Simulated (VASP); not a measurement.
# CmSe2 (P4/nmm) in VASP: a series of runs

Runs on CmSe2. Level: PBE+U. Tasks: single point.

Program: VASP 6.6.1. These are calculated values, not measurements. Logs are shortened: lines on timing, memory, paths and dates and some standing lists are left out, and cuts for length are marked.

**1. The cell of the first run**

Symmetry: P4/nmm, No. 129, tetragonal system. The conventional cell has a = 4.302 Å, b = 4.302 Å, c = 7.585 Å, α = 90.00°, β = 90.00°, γ = 90.00°. Within 3.5 Å of Cm (site symmetry 4mm) lie 9 Se at 2.66 to 3.37 Å. Within 4.4 Å of Se (site symmetry 4mm) lie 6 Cm at 3.23 to 4.22 Å and 12 Se at 3.42 to 4.30 Å. Se (site symmetry -4m2) has 4 Cm at 2.66 Å and 8 Se at 3.04 to 3.42 Å within 3.5 Å.

**2. Single point, PBE+U, collinear spin**

The input, INCAR:

```
PREC = Accurate
ENCUT = 520
EDIFF = 1E-7
ISMEAR = 0
SIGMA = 0.05
LREAL = False
LASPH = True
NELM = 150
ALGO = Normal
ISIF = 2
LWAVE = False
LCHARG = False
ISPIN = 2
MAGMOM = 6 -6 0 0 0 0
LORBIT = 11
LMAXMIX = 6
LDAU = True
LDAUTYPE = 2
LDAUL = 3 -1
LDAUU = 1 0
LDAUJ = 0 0
LDAUPRINT = 1
GGA = PE
NBANDS = 43
```

The input, KPOINTS:

```
regular mesh
0
Gamma
  5 5 3
```

The input, POSCAR:

```
CmSe2
1.0
    4.3024139615      0.0000000000      0.0000000000
    0.0000000000      4.3024139615      0.0000000000
    0.0000000000      0.0000000000      7.5852290926
Cm Se
2 4
Direct
    0.5000000000      0.0000000000      0.2058000000
    0.0000000000      0.5000000000      0.7942000000
    0.5000000000      0.0000000000      0.6497000000
    0.0000000000      0.5000000000      0.3503000000
    0.0000000000      0.0000000000      0.0000000000
    0.5000000000      0.5000000000      0.0000000000
```

Potentials or basis: VASP PAW PBE potentials, release 64 (Cm, Se).

Command:

```sh
$ cat potpaw_PBE.64/Cm/POTCAR potpaw_PBE.64/Se/POTCAR > POTCAR
$ mpirun -np 1 vasp_std > vasp.out
```

OUTCAR:

```text
PREC = Accurate
   ENCUT = 520
   EDIFF = 1E-7
   ISMEAR = 0
   LREAL = False
   LASPH = True
   NELM = 150
   ISIF = 2
   ISPIN = 2
   LORBIT = 11
   GGA = PE

 ion  position               nearest neighbor table
   1  0.500  0.000  0.206-   5 2.66   6 2.66   6 2.66   5 2.66
   2  0.000  0.500  0.794-   5 2.66   6 2.66   5 2.66   6 2.66
   3  0.500  0.000  0.650-
   4  0.000  0.500  0.350-
   5  0.000  0.000  0.000-   2 2.66   2 2.66   1 2.66   1 2.66
   6  0.500  0.500  0.000-   2 2.66   2 2.66   1 2.66   1 2.66

  LATTYP: Found a simple tetragonal cell.
 ALAT       =     4.3024139615
 C/A-ratio  =     1.7630170319

  Lattice vectors:

 A1 = (   4.3024139615,   0.0000000000,   0.0000000000)
 A2 = (   0.0000000000,   4.3024139615,   0.0000000000)
 A3 = (   0.0000000000,   0.0000000000,   7.5852290926)

Analysis of symmetry for initial positions (statically):
=====================================================================
 Subroutine PRICEL returns:
 Original cell was already a primitive cell.

 Routine SETGRP: Setting up the symmetry group for a
 simple tetragonal supercell.

 Subroutine GETGRP returns: Found 16 space group operations
 (whereof  8 operations were pure point group operations)
 out of a pool of 16 trial point group operations.

The static configuration has the point symmetry D_2d.
 The point group associated with its full space group is D_4h.

Analysis of symmetry for dynamics (positions and initial velocities):
=====================================================================
 Subroutine PRICEL returns:
 Original cell was already a primitive cell.

 Routine SETGRP: Setting up the symmetry group for a
 simple tetragonal supercell.

 Subroutine GETGRP returns: Found 16 space group operations
 (whereof  8 operations were pure point group operations)
 out of a pool of 16 trial point group operations.

The dynamic configuration has the point symmetry D_2d.
 The point group associated with its full space group is D_4h.

Analysis of structural, dynamic, and magnetic symmetry:
=====================================================================
 Subroutine PRICEL returns:
 Original cell was already a primitive cell.

 Routine SETGRP: Setting up the symmetry group for a
 simple tetragonal supercell.

 Subroutine GETGRP returns: Found 16 space group operations
 (whereof  8 operations were pure point group operations)
 out of a pool of 16 trial point group operations.

The overall configuration has the point symmetry D_2d.
 The point group associated with its full space group is D_4h.

 Subroutine INISYM returns: Found 16 space group operations
 (whereof  8 operations are pure point group operations),
 and found     1 'primitive' translations

[... 192 lines left out ...]
 -0.0000  0.9833  0.0000 -0.0000  0.0000  0.0000 -0.0000
  0.0005  0.0000  0.9833 -0.0000  0.0000  0.0000 -0.0000
  0.0000 -0.0000 -0.0000  0.9762  0.0000  0.0000 -0.0000
 -0.0000  0.0000  0.0000  0.0000  0.9833 -0.0000 -0.0005
  0.0000  0.0000  0.0000  0.0000 -0.0000  0.9500 -0.0000
  0.0000 -0.0000 -0.0000 -0.0000 -0.0005 -0.0000  0.9831

 occupancies and eigenvectors

  o =  0.0187  v =  0.0000 -0.0000 -0.0000 -0.0000 -0.8714  0.0000  0.4906  0.0000  0.0000  0.0000  0.0000  0.0000  0.0000  0.0000      0.0000  0.0000  0.0000  0.0000  0.0000  0.0000  0.0000  0.0000  0.0000  0.0000  0.0000  0.0000  0.0000  0.0000
  o =  0.0187  v = -0.4906  0.0000 -0.8714 -0.0000  0.0000  0.0000  0.0000  0.0000  0.0000  0.0000  0.0000  0.0000  0.0000  0.0000      0.0000  0.0000  0.0000  0.0000  0.0000  0.0000  0.0000  0.0000  0.0000  0.0000  0.0000  0.0000  0.0000  0.0000
  o =  0.0295  v =  0.0000 -1.0000 -0.0000  0.0000  0.0000 -0.0000  0.0000  0.0000  0.0000  0.0000  0.0000  0.0000  0.0000  0.0000      0.0000  0.0000  0.0000  0.0000  0.0000  0.0000  0.0000  0.0000  0.0000  0.0000  0.0000  0.0000  0.0000  0.0000
  o =  0.0369  v =  0.0000  0.0000 -0.0000  1.0000 -0.0000  0.0000 -0.0000  0.0000  0.0000  0.0000  0.0000  0.0000  0.0000  0.0000      0.0000  0.0000  0.0000  0.0000  0.0000  0.0000  0.0000  0.0000  0.0000  0.0000  0.0000  0.0000  0.0000  0.0000
  o =  0.0370  v =  0.0000 -0.0000 -0.0000 -0.0000 -0.4906 -0.0000 -0.8714  0.0000  0.0000  0.0000  0.0000  0.0000  0.0000  0.0000      0.0000  0.0000  0.0000  0.0000  0.0000  0.0000  0.0000  0.0000  0.0000  0.0000  0.0000  0.0000  0.0000  0.0000
  o =  0.0370  v = -0.8714  0.0000  0.4906  0.0000 -0.0000 -0.0000 -0.0000  0.0000  0.0000  0.0000  0.0000  0.0000  0.0000  0.0000      0.0000  0.0000  0.0000  0.0000  0.0000  0.0000  0.0000  0.0000  0.0000  0.0000  0.0000  0.0000  0.0000  0.0000
  o =  0.0862  v =  0.0000  0.0000 -0.0000  0.0000  0.0000 -1.0000  0.0000  0.0000  0.0000  0.0000  0.0000  0.0000  0.0000  0.0000      0.0000  0.0000  0.0000  0.0000  0.0000  0.0000  0.0000  0.0000  0.0000  0.0000  0.0000  0.0000  0.0000  0.0000
  o =  0.9500  v =  0.0000  0.0000  0.0000  0.0000  0.0000  0.0000  0.0000  0.0000  0.0000  0.0000 -0.0000 -0.0000  1.0000 -0.0000      0.0000  0.0000  0.0000  0.0000  0.0000  0.0000  0.0000  0.0000  0.0000  0.0000  0.0000  0.0000  0.0000  0.0000
  o =  0.9762  v =  0.0000  0.0000  0.0000  0.0000  0.0000  0.0000  0.0000  0.0000  0.0000 -0.0000  1.0000 -0.0000  0.0000 -0.0000      0.0000  0.0000  0.0000  0.0000  0.0000  0.0000  0.0000  0.0000  0.0000  0.0000  0.0000  0.0000  0.0000  0.0000
  o =  0.9827  v =  0.0000  0.0000  0.0000  0.0000  0.0000  0.0000  0.0000 -0.7502  0.0000  0.6612  0.0000 -0.0000  0.0000  0.0000      0.0000  0.0000  0.0000  0.0000  0.0000  0.0000  0.0000  0.0000  0.0000  0.0000  0.0000  0.0000  0.0000  0.0000
  o =  0.9827  v =  0.0000  0.0000  0.0000  0.0000  0.0000  0.0000  0.0000  0.0000 -0.0000  0.0000  0.0000  0.6612  0.0000  0.7502      0.0000  0.0000  0.0000  0.0000  0.0000  0.0000  0.0000  0.0000  0.0000  0.0000  0.0000  0.0000  0.0000  0.0000
  o =  0.9833  v =  0.0000  0.0000  0.0000  0.0000  0.0000  0.0000  0.0000  0.0000 -1.0000 -0.0000  0.0000 -0.0000  0.0000  0.0000      0.0000  0.0000  0.0000  0.0000  0.0000  0.0000  0.0000  0.0000  0.0000  0.0000  0.0000  0.0000  0.0000  0.0000
  o =  0.9837  v =  0.0000  0.0000  0.0000  0.0000  0.0000  0.0000  0.0000  0.6612  0.0000  0.7502  0.0000 -0.0000  0.0000  0.0000      0.0000  0.0000  0.0000  0.0000  0.0000  0.0000  0.0000  0.0000  0.0000  0.0000  0.0000  0.0000  0.0000  0.0000
  o =  0.9837  v =  0.0000  0.0000  0.0000  0.0000  0.0000  0.0000  0.0000  0.0000  0.0000 -0.0000  0.0000 -0.7502  0.0000  0.6612      0.0000  0.0000  0.0000  0.0000  0.0000  0.0000  0.0000  0.0000  0.0000  0.0000  0.0000  0.0000  0.0000  0.0000

 number of electron      59.9999998 magnetization      -0.0000000

 Free energy of the ion-electron system (eV)
  ---------------------------------------------------
  ext. energy  EPLUGINS =         0.00000000
  ---------------------------------------------------
  free energy    TOTEN  =       -54.38847878 eV

  energy without entropy =      -54.37989080  energy(sigma->0) =      -54.38418479

 E-fermi :   6.4884     XC(G=0): -10.5262

 val. band max:        6.4531793286   @ k =   0.2000   0.2000   0.0000
 cond. band min:       6.5010622131   @ k =   0.4000   0.2000   0.3333
 fundamental gap:      0.0478828845
 Fermi energy:         6.4883777667

 spin component 1

 k-point     1 :       0.0000    0.0000    0.0000
  band No.  band energies     occupation
      1     -44.7508      1.00000
      2     -41.1141      1.00000
      3     -14.9421      1.00000
      4     -14.6988      1.00000
      5     -14.6988      1.00000
      6     -12.4779      1.00000
[... 529 lines left out ...]
     41      10.8072      0.00000
     42      11.4988      0.00000
 Fermi energy:         6.4883777667

 spin component 2

 k-point     1 :       0.0000    0.0000    0.0000
  band No.  band energies     occupation
      1     -44.7508      1.00000
      2     -41.1141      1.00000
      3     -14.9421      1.00000
      4     -14.6988      1.00000
      5     -14.6988      1.00000
      6     -12.4779      1.00000
[... 529 lines left out ...]
     41      10.8072      0.00000
     42      11.4988      0.00000
 [bands above 42 left out]

------------------------ aborting loop because EDIFF is reached ----------------------------------------

  FORCE on cell =-STRESS in cart. coord.  units (eV):
  Direction    XX          YY          ZZ          XY          YZ          ZX
  --------------------------------------------------------------------------------------
  -------------------------------------------------------------------------------------
  Total       10.0171886     10.0171886     13.6371482      0.0000000      0.0000000      0.0000000
  in kB      114.3045038    114.3045038    155.6112713      0.0000000      0.0000000      0.0000000
  external PRESSURE =     128.0734263 kB  Pullay stress =       0.0000000 kB

 VOLUME and BASIS-vectors are now :
 -----------------------------------------------------------------------------
  energy-cutoff  :      520.00
  volume of cell :      140.41
      direct lattice vectors                 reciprocal lattice vectors
     4.302413962  0.000000000  0.000000000     0.232427658  0.000000000  0.000000000
     0.000000000  4.302413962  0.000000000     0.000000000  0.232427658  0.000000000
     0.000000000  0.000000000  7.585229093     0.000000000  0.000000000  0.131835174

 POSITION                                       TOTAL-FORCE (eV/Angst)
 -----------------------------------------------------------------------------------
      2.15121      0.00000      1.56104        -0.000000     -0.000000      5.171042
      0.00000      2.15121      6.02419         0.000000     -0.000000     -5.171042
      2.15121      0.00000      4.92812         0.000000     -0.000000     -0.564469
      0.00000      2.15121      2.65711        -0.000000     -0.000000      0.564469
      0.00000      0.00000      0.00000         0.000000      0.000000     -0.000000
      2.15121      2.15121      0.00000         0.000000      0.000000     -0.000000
 -----------------------------------------------------------------------------------
    total drift:                                0.000000      0.000000     -0.000000

  FREE ENERGIE OF THE ION-ELECTRON SYSTEM (eV)
  ---------------------------------------------------
  free  energy   TOTEN  =       -54.3884787785 eV

  energy  without entropy=      -54.3798907971  energy(sigma->0) =      -54.38418479

 total charge

# of ion       s       p       d       f       tot
--------------------------------------------------
    1        2.167   6.280   0.866   7.084  16.398
    2        2.167   6.280   0.866   7.084  16.398
    3        1.466   2.294   0.013   0.000   3.772
    4        1.466   2.294   0.013   0.000   3.772
    5        1.476   2.504   0.068   0.000   4.048
    6        1.476   2.504   0.068   0.000   4.048
--------------------------------------------------
tot         10.219  22.157   1.893  14.168  48.436

 magnetization (x)

# of ion       s       p       d       f       tot
--------------------------------------------------
    1        0.021  -0.097   0.113   6.567   6.606
    2       -0.021   0.097  -0.113  -6.567  -6.606
    3       -0.001  -0.002  -0.001   0.000  -0.003
    4        0.001   0.002   0.001   0.000   0.003
    5        0.000   0.000   0.000   0.000   0.000
    6        0.000   0.000   0.000   0.000   0.000
--------------------------------------------------
tot          0.000   0.000  -0.000   0.000  -0.000
```

Wall time 3.9 min (1 thread of Intel Xeon 6975P-C (Granite Rapids), shared host); peak memory 0.35 GiB.

What came out:

```
Free energy                                           : -54.3885 eV
Pressure                                              : 12.8 GPa
Largest force                                         : 5.171 eV/Å
Band gap on the k mesh                                : zero (filled and empty bands overlap)
Net moment                                            : 0.00 μB per cell
Site moments                                          : Cm +6.61, -6.61; Se -0.00, +0.00 (each value once) μB
Valence electrons inside the program's atomic spheres : Cm 16.40; Se 3.77, 4.05 (each value once)
```

Forces in eV/Å, atoms in the order of the input:
```
Cm   0.000  0.000  5.171
Cm   0.000  0.000 -5.171
Se   0.000  0.000 -0.564
Se   0.000  0.000  0.564
Se   0.000  0.000  0.000
Se   0.000  0.000  0.000
```

Levels at points of the mesh, in eV from the Fermi level:
Spin up:
```
           k point  band 27  band 28  band 29  band 30  band 31  band 32  band 33  band 34
(0.00, 0.00, 0.00)    -0.84    -0.84     0.60     0.60     0.65     1.81     1.87     1.91
```
Spin down:
| k point | band 28 | band 29 | band 30 | band 31 | band 32 | band 33 |
| --- | --- | --- | --- | --- | --- | --- |
| (0.00, 0.00, 0.00) | -0.84 | 0.60 | 0.60 | 0.65 | 1.81 | 1.87 |

Eigenvalues of the final occupation matrices:
```csv
site,spin,trace,eigenvalues
site 1 f,1,6.84,0.95 0.98 0.98 0.98 0.98 0.98 0.98
site 1 f,2,0.26,0.02 0.02 0.03 0.04 0.04 0.04 0.09
site 2 f,1,0.26,0.02 0.02 0.03 0.04 0.04 0.04 0.09
site 2 f,2,6.84,0.95 0.98 0.98 0.98 0.98 0.98 0.98
```

Caveat: the magnetic or orbital state may not be the lowest; the cell stands under pressure; spin-orbit coupling is left out, which moves the levels of the heavy elements; forces of over 1 eV/Å act on the atoms, so gaps and moduli don't describe the material at rest.

(Part 1 of 2 ends here.)

The gap in the log of VASP goes by the Fermi energy; the results here count the filled bands.